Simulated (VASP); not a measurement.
BeSn2S3: single point with PBE

Crystal: BeSn2S3.

```xyz
6
Lattice="3.0454 -3.0501 -0.0986 3.0454 3.0501 -0.0986 -0.3390 0.0000 7.8306" Properties=species:S:1:pos:R:3 pbc="T T T"
Be    2.8759    0.0000    3.8167
Sn    0.0000    0.0000    0.0000
Sn    3.0454    0.0000   -0.0986
S     4.1468    0.0000    5.2983
S     1.6050    0.0000    2.3351
S    -0.1695    0.0000    3.9153
```

The cell was generated, and may not be a known phase.

```json
{
  "Program": "VASP 6.6.1",
  "Task": "single point",
  "Functional": "PBE",
  "Potentials or basis": "VASP PAW PBE potentials, release 64 (Be, Sn_d, S)",
  "Cutoff": "600 eV",
  "k mesh": "3 × 3 × 2",
  "Occupations": "gaussian, width 0.15 eV",
  "Spin": "no spin polarisation",
  "Dipole correction": "no",
  "Further INCAR settings": "ALGO = Normal; EDIFF = 1e-06; NBANDS = 33"
}
```

```yaml
Pressure: 0.0 GPa
Largest_force: 0.072 eV/Å
Band_gap_on_the_k_mesh: zero (bands 24 and 25 overlap by 1.20 eV)
```

Forces on the atoms (eV/Å):
```
Be   0.000  0.000  0.000
Sn   0.000  0.000  0.000
Sn   0.000  0.000  0.000
S   -0.053  0.000 -0.049
S    0.053  0.000  0.049
S    0.000  0.000  0.000
```

Stress tensor (GPa, compression positive):
```
-0.24  0.00 -0.09
 0.00 -0.06  0.00
-0.09  0.00  0.15
```

Levels at points of the mesh, in eV from the Fermi level:
```tsv
k point	band 22	band 23	band 24	band 25	band 26	band 27
(0.00, 0.00, 0.00)	-1.68	-0.97	-0.62	-0.45	0.98	2.56
(0.00, 0.00, 0.50)	-1.67	-1.47	-1.26	-1.07	1.61	2.81
```

It used 58 s of CPU time on 1 thread of Intel Xeon 8481C, with other jobs on the host.

Caveat: the k points lie up to 0.49 Å⁻¹ apart, too coarse for converged energies and pressures of a metal; spin-orbit coupling is left out, which moves the levels of the heavy elements.
